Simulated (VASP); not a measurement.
# MgS (Imm2) in VASP: single point with PBEsol

Aim: the single point of MgS with PBEsol.

Program: VASP 6.6.1. These are calculated values, not measurements. Logs are shortened: lines on timing, memory, paths and dates and some standing lists are left out, and cuts for length are marked.

## (1) The cell of the first run

It takes space group Imm2 (No. 44, orthorhombic). The conventional cell has a = 3.846 Å, b = 4.121 Å, c = 5.439 Å, α = 90.00°, β = 90.00°, γ = 90.00°. Mg (site symmetry mm2) has 4 S at 2.36 to 2.47 Å within 3.1 Å. Within 3.1 Å of S (site symmetry mm2) lie 4 Mg at 2.36 to 2.47 Å.

## (2) Single point, PBEsol

Contents of INCAR:

```
  PREC = Accurate
  ENCUT = 600
  EDIFF = 1E-6
  ISMEAR = 0
  SIGMA = 0.02
  LREAL = False
  LASPH = True
  NELM = 120
  ALGO = Normal
  ISIF = 2
  LWAVE = False
  LCHARG = False
  GGA = PS
  NBANDS = 16
  GGA_COMPAT = False
```

Contents of KPOINTS:

```
Automatic mesh
0
Gamma
  6 4 6
```

Contents of POSCAR:

```
MgS
1.0
    3.8461425705      0.0000000000      0.0000000000
    0.0000000000      5.4392669714      0.0000000000
    0.0000000000      0.0000000000      4.1205379025
Mg S
2 2
Direct
    0.0000000000      0.0000000000      0.0000000000
    0.5000000000      0.5000000000      0.4999970000
    0.5000000000      0.2500000000      0.0000000000
    0.0000000000      0.7500000000      0.4999970000
```

Potentials or basis: VASP PAW PBE potentials, release 64 (Mg, S).

Command:

```
$ cat potpaw_PBE.64/Mg/POTCAR potpaw_PBE.64/S/POTCAR > POTCAR
$ mpirun -np 1 vasp_std > vasp.out
```

OUTCAR:

```text
PREC = Accurate
   ENCUT = 600
   EDIFF = 1E-6
   ISMEAR = 0
   LREAL = False
   LASPH = True
   NELM = 120
   ISIF = 2
   GGA = PS

 ion  position               nearest neighbor table
   1  0.000  0.000  0.000-   3 2.36   3 2.36   4 2.47   4 2.47
   2  0.500  0.500  0.500-   4 2.36   4 2.36   3 2.47   3 2.47
   3  0.500  0.250  0.000-   1 2.36   1 2.36   2 2.47   2 2.47
   4  0.000  0.750  0.500-   2 2.36   2 2.36   1 2.47   1 2.47

  LATTYP: Found a simple orthorhombic cell.
 ALAT       =     3.8461425705
 B/A-ratio  =     1.0713429955
 C/A-ratio  =     1.4142135586

  Lattice vectors:

 A1 = (  -3.8461425705,   0.0000000000,   0.0000000000)
 A2 = (   0.0000000000,   0.0000000000,   4.1205379025)
 A3 = (   0.0000000000,   5.4392669714,   0.0000000000)

Analysis of symmetry for initial positions (statically):
=====================================================================
 Subroutine PRICEL returns following result:

  LATTYP: Found a body centered orthorhombic cell.
 ALAT       =     3.8461425706
 B/A-ratio  =     1.0713429955
 C/A-ratio  =     1.4142135585

  Lattice vectors:

 A1 = (   1.9230712853,   2.7196334857,   2.0602565896)
 A2 = (  -1.9230712853,   2.7196334857,  -2.0602565896)
 A3 = (  -1.9230712853,  -2.7196334857,   2.0602813129)

   2 primitive cells build up your supercell.

 Routine SETGRP: Setting up the symmetry group for a
 simple orthorhombic supercell.

 Subroutine GETGRP returns: Found  4 space group operations
 (whereof  4 operations were pure point group operations)
 out of a pool of  8 trial point group operations.

The static configuration has the point symmetry C_2v.

Analysis of symmetry for dynamics (positions and initial velocities):
=====================================================================
 Subroutine PRICEL returns following result:

  LATTYP: Found a body centered orthorhombic cell.
 ALAT       =     3.8461425706
 B/A-ratio  =     1.0713429955
 C/A-ratio  =     1.4142135585

  Lattice vectors:

 A1 = (   1.9230712853,   2.7196334857,   2.0602565896)
 A2 = (  -1.9230712853,   2.7196334857,  -2.0602565896)
 A3 = (  -1.9230712853,  -2.7196334857,   2.0602813129)

   2 primitive cells build up your supercell.

 Routine SETGRP: Setting up the symmetry group for a
 simple orthorhombic supercell.

 Subroutine GETGRP returns: Found  4 space group operations
 (whereof  4 operations were pure point group operations)
 out of a pool of  8 trial point group operations.

The dynamic configuration has the point symmetry C_2v.

 Subroutine INISYM returns: Found  4 space group operations
 (whereof  4 operations are pure point group operations),
 and found     2 'primitive' translations

----------------------------------------------------------------------------------------

                                     Primitive cell

  volume of cell :      43.1012

  direct lattice vectors                    reciprocal lattice vectors
     1.923071285  2.719633486  2.060256590     0.000001560  0.183848303  0.242686762
    -1.923071285  2.719633486 -2.060256590    -0.260000762  0.183848303  0.000000000
    -1.923071285 -2.719633486  2.060281313    -0.259999202  0.000000000  0.242686762

  length of vectors
     3.916537588  3.916537588  3.916550594     0.304461923  0.318434600  0.355663393

  position of ions in fractional coordinates (direct lattice)
     0.000000000  0.000000000  0.000000000
     0.249997000  0.750000000  0.499997000

  ion indices of the primitive-cell ions
   primitive index   ion index
                 1           1
                 2           4

----------------------------------------------------------------------------------------

 KPOINTS: Automatic mesh

Automatic generation of k-mesh.
 Grid dimensions read from file:
 generate k-points for:    6    4    6

 Generating k-lattice:

  Cartesian coordinates                     Fractional coordinates (reciprocal lattice)
     0.043333460  0.000000000  0.000000000     0.166666667  0.000000000  0.000000000
     0.000000000  0.045962076  0.000000000     0.000000000  0.250000000  0.000000000
     0.000000000  0.000000000  0.040447794     0.000000000  0.000000000  0.166666667

  Length of vectors
     0.043333460  0.045962076  0.040447794

  Shift w.r.t. Gamma in fractional coordinates (k-lattice)
     0.000000000  0.000000000  0.000000000

 Subroutine IBZKPT returns following result:
 ===========================================

 Found     48 irreducible k-points:

 Following reciprocal coordinates:
            Coordinates               Weight
  0.000000  0.000000  0.000000      1.000000
  0.166667  0.000000  0.000000      2.000000
  0.333333  0.000000  0.000000      2.000000
  0.500000  0.000000  0.000000      1.000000
  0.000000  0.250000  0.000000      2.000000
  0.166667  0.250000  0.000000      4.000000
[... 16 lines left out ...]
  0.333333  0.500000  0.166667      4.000000
  0.500000  0.500000  0.166667      2.000000
 [... further k-points ...]
   k-points           NKPTS =     48   k-points in BZ     NKDIM =     48   number of bands    NBANDS=     16
   number of dos      NEDOS =    301   number of ions     NIONS =      4
   total plane-waves  NPLWV =  55296
   dimension x,y,z NGX =    32 NGY =   48 NGZ =   36
   dimension x,y,z NGXF=    64 NGYF=   96 NGZF=   72
   ions per type =               2   2
   NGX,Y,Z   is equivalent  to a cutoff of  13.83, 14.67, 14.52 a.u.
   NGXF,Y,Z  is equivalent  to a cutoff of  27.66, 29.34, 29.05 a.u.
 SYSTEM =  unknown system
   PREC   = accura    normal or accurate (medium, high low for compatibility)
   ISTART =      0    job   : 0-new  1-cont  2-samecut
   ICHARG =      2    charge: 1-file 2-atom 10-const
   ISPIN  =      1    spin polarized calculation?
   LNONCOLLINEAR =      F non collinear calculations
   LSORBIT =      F    spin-orbit coupling
   LASPH  =      T    aspherical Exc in radial PAW
   ENCUT  =  600.0 eV  44.10 Ry    6.64 a.u.   7.68 10.86  8.23*2*pi/ulx,y,z
   NELM   =    120;   NELMIN=  2; NELMDL= -5     # of ELM steps
   EDIFF  = 0.1E-05   stopping-criterion for ELM
   LREAL  =      F    real-space projection
[... 7 lines left out ...]
   TEBEG  =    0.0;   TEEND  =   0.0 temperature during run
   PSTRESS=    0.0 pullay stress
   NELECT =      16.0000    total number of electrons
   NUPDOWN=      -1.0000    fix difference up-down
   EMIN   =  10.00;   EMAX   =-10.00  energy-range for DOS
   EFERMI =   0.00;   METHOD = LEGACY
   ISMEAR =     0;   SIGMA  =   0.02  broadening in eV -4-tet -1-fermi 0-gaus
   EFERMI_NEDOS =   21; number of points for ismear=-14 and -15
   IALGO  =     38    algorithm
   IMIX   =      4    mixing-type and parameters
     AMIX     =   0.40;   BMIX     =  1.00
     AMIX_MAG =   1.60;   BMIX_MAG =  1.00
  volume/ion in A,a.u.               =      21.55       145.43
  Fermi-wavevector in a.u.,A,eV,Ry     =   0.933845  1.764712 11.865192  0.872067
  Thomas-Fermi vector in A             =   2.060589
   LORBIT       =      0    0 simple, 1 ext, 2 COOP (PROOUT), +10 PAW based schemes
   GGA     = PS    functional components
   LHFCALC =     F    Hartree Fock is set to
   AEXX    =    0.0000 exact exchange contribution
   IVDW    =     0    specifies the selected vdW correction
   LEPSILON=     F    determine dielectric tensor
   LRPA    =     F    only Hartree local field effects (RPA)
 non-spin polarized calculation
 Gauss-broadening in eV      SIGMA  =   0.02
  energy-cutoff  :      600.00
  volume of cell :       86.20
 maximum number of plane-waves:      2895
 NGX is ok and might be reduce to    32

 number of electron      15.9999998 magnetization

 Free energy of the ion-electron system (eV)
  ---------------------------------------------------
  ext. energy  EPLUGINS =         0.00000000
  ---------------------------------------------------
  free energy    TOTEN  =       -17.72070660 eV

  energy without entropy =      -17.72070660  energy(sigma->0) =      -17.72070660

 E-fermi :   1.5154     XC(G=0):  -8.7762

 val. band max:        1.4202338091   @ k =   0.0000   0.0000   0.0000
 cond. band min:       4.8373154574   @ k =   0.0000   0.0000   0.0000
 fundamental gap:      3.4170816483
 Fermi energy:         1.5153771678

 k-point     1 :       0.0000    0.0000    0.0000
  band No.  band energies     occupation
      1     -10.1158      2.00000
      2      -9.0549      2.00000
      3      -1.5555      2.00000
      4      -0.1151      2.00000
      5       0.3574      2.00000
      6       1.2163      2.00000
[... 8 lines left out ...]
     15      11.9716      0.00000
     16      12.5181      0.00000

 k-point     2 :       0.1667    0.0000    0.0000
  band No.  band energies     occupation
      1      -9.9894      2.00000
      2      -9.0448      2.00000
      3      -1.3760      2.00000
      4      -0.2425      2.00000
      5       0.0144      2.00000
      6       0.6094      2.00000
[... 8 lines left out ...]
     15      10.8924      0.00000
     16      12.0594      0.00000

 k-point     3 :       0.3333    0.0000    0.0000
  band No.  band energies     occupation
      1      -9.6644      2.00000
      2      -9.0853      2.00000
      3      -1.1835      2.00000
      4      -0.7421      2.00000
      5      -0.6035      2.00000
      6       0.3578      2.00000
[... 8 lines left out ...]
     15      10.1394      0.00000
     16      10.5271      0.00000

 k-point     4 :       0.5000    0.0000    0.0000
  band No.  band energies     occupation
      1      -9.3008      2.00000
      2      -9.3008      2.00000
      3      -1.2877      2.00000
      4      -1.2877      2.00000
      5      -0.0425      2.00000
      6      -0.0425      2.00000
[... 8 lines left out ...]
     15       9.5999      0.00000
     16       9.5999      0.00000

 k-point     5 :       0.0000    0.2500    0.0000
  band No.  band energies     occupation
      1      -9.9799      2.00000
      2      -9.2338      2.00000
      3      -1.2715      2.00000
      4       0.0437      2.00000
      5       0.4906      2.00000
      6       0.6356      2.00000
[... 8 lines left out ...]
     15      11.0723      0.00000
     16      11.7918      0.00000

 k-point     6 :       0.1667    0.2500    0.0000
  band No.  band energies     occupation
      1      -9.8647      2.00000
      2      -9.1986      2.00000
      3      -1.2891      2.00000
      4      -0.0385      2.00000
      5       0.0936      2.00000
      6       0.1611      2.00000
[... 8 lines left out ...]
     15      10.6402      0.00000
     16      11.1199      0.00000
[... 267 lines left out ...]
 k-point    21 :       0.0000    0.5000    0.1667
  band No.  band energies     occupation
      1      -9.5735      2.00000
      2      -9.5735      2.00000
      3      -0.9973      2.00000
      4      -0.9973      2.00000
      5       0.7057      2.00000
      6       0.7058      2.00000
[... 8 lines left out ...]
     15      10.4933      0.00000
     16      10.4933      0.00000

 k-point    22 :       0.1667    0.5000    0.1667
  band No.  band energies     occupation
      1      -9.4936      2.00000
      2      -9.4936      2.00000
      3      -1.0391      2.00000
      4      -1.0391      2.00000
      5       0.1897      2.00000
      6       0.1897      2.00000
[... 8 lines left out ...]
     15      10.4243      0.00000
     16      10.4243      0.00000

 k-point    23 :       0.3333    0.5000    0.1667
  band No.  band energies     occupation
      1      -9.3222      2.00000
      2      -9.3222      2.00000
      3      -1.5176      2.00000
      4      -1.5176      2.00000
      5       0.0921      2.00000
      6       0.0921      2.00000
[... 8 lines left out ...]
     15      10.0914      0.00000
     16      10.0914      0.00000

 k-point    24 :       0.5000    0.5000    0.1667
  band No.  band energies     occupation
      1      -9.2296      2.00000
      2      -9.2296      2.00000
      3      -1.8527      2.00000
      4      -1.8527      2.00000
      5       0.3368      2.00000
      6       0.3368      2.00000
[... 8 lines left out ...]
     15      10.3844      0.00000
     16      10.3844      0.00000

 [... further k-points ...]
[... 5 lines left out ...]
  --------------------------------------------------------------------------------------
  -------------------------------------------------------------------------------------
  Total        3.8779432      1.8449430     -0.6391265      0.0000000      0.0000000      0.0000000
  in kB       72.0762797     34.2905040    -11.8789405      0.0000000      0.0000000      0.0000000
  external PRESSURE =      31.4959477 kB  Pullay stress =       0.0000000 kB

 VOLUME and BASIS-vectors are now :
 -----------------------------------------------------------------------------
  energy-cutoff  :      600.00
  volume of cell :       86.20
      direct lattice vectors                 reciprocal lattice vectors
     3.846142571  0.000000000  0.000000000     0.260000762  0.000000000  0.000000000
     0.000000000  5.439266971  0.000000000     0.000000000  0.183848303  0.000000000
     0.000000000  0.000000000  4.120537902     0.000000000  0.000000000  0.242686762

 POSITION                                       TOTAL-FORCE (eV/Angst)
 -----------------------------------------------------------------------------------
      0.00000      0.00000      0.00000        -0.000000     -0.540343     -0.000000
      1.92307      2.71963      2.06026        -0.000000     -0.540343     -0.000000
      1.92307      1.35982      0.00000        -0.000000      0.540343     -0.000000
      0.00000      4.07945      2.06026         0.000000      0.540343      0.000000
 -----------------------------------------------------------------------------------
    total drift:                                0.000000     -0.000240      0.007066

  FREE ENERGIE OF THE ION-ELECTRON SYSTEM (eV)
  ---------------------------------------------------
  free  energy   TOTEN  =       -17.7207065963 eV

  energy  without entropy=      -17.7207065963  energy(sigma->0) =      -17.72070660
```

Run time: 69 s. Hardware: 1 thread of Intel Xeon 8481C, shared host; peak memory 0.26 GiB.

What came out:

```
Free energy            : -17.7207 eV
Pressure               : 3.1 GPa
Largest force          : 0.540 eV/Å
Band gap on the k mesh : 3.42 eV
```

Forces on the atoms (eV/Å):
```
Mg   0.000 -0.540  0.000
Mg   0.000 -0.540  0.000
S    0.000  0.540  0.000
S    0.000  0.540  0.000
```

Levels at points of the mesh, in eV from the valence-band top:
```tsv
k point	band 4	band 5	band 6	band 7	band 8	band 9	band 10	band 11	band 12	band 13
(0.00, 0.00, 0.00)	-1.54	-1.06	-0.20	-0.04	0.00	3.42	3.47	5.44	7.45	7.99
(0.50, 0.00, 0.00)	-2.71	-1.46	-1.46	-0.64	-0.64	6.01	6.01	6.67	6.67	8.13
(0.00, 0.50, 0.00)	-1.90	-0.95	-0.95	-0.58	-0.58	5.07	5.07	6.45	6.45	8.66
(0.50, 0.50, 0.00)	-3.43	-0.61	-0.61	-0.42	-0.42	4.90	4.90	6.96	6.96	7.83
(0.00, 0.00, 0.50)	-2.59	-1.59	-1.59	-0.42	-0.42	6.29	6.29	6.92	6.92	8.20
(0.50, 0.00, 0.50)	-3.15	-1.14	-1.14	-1.12	-1.12	3.61	3.61	5.62	5.62	11.03
(0.00, 0.50, 0.50)	-3.47	-0.39	-0.39	-0.28	-0.28	5.25	5.25	7.60	7.60	7.80
(0.50, 0.50, 0.50)	-2.56	-2.05	-2.05	-1.54	-1.54	5.48	5.48	8.10	8.10	8.25
```

Caveat: the stress differs along the axes, from -1 to 7 GPa; the PAW data sets were made with another functional, which shifts forces and pressure a little. A k mesh can miss the band edges.
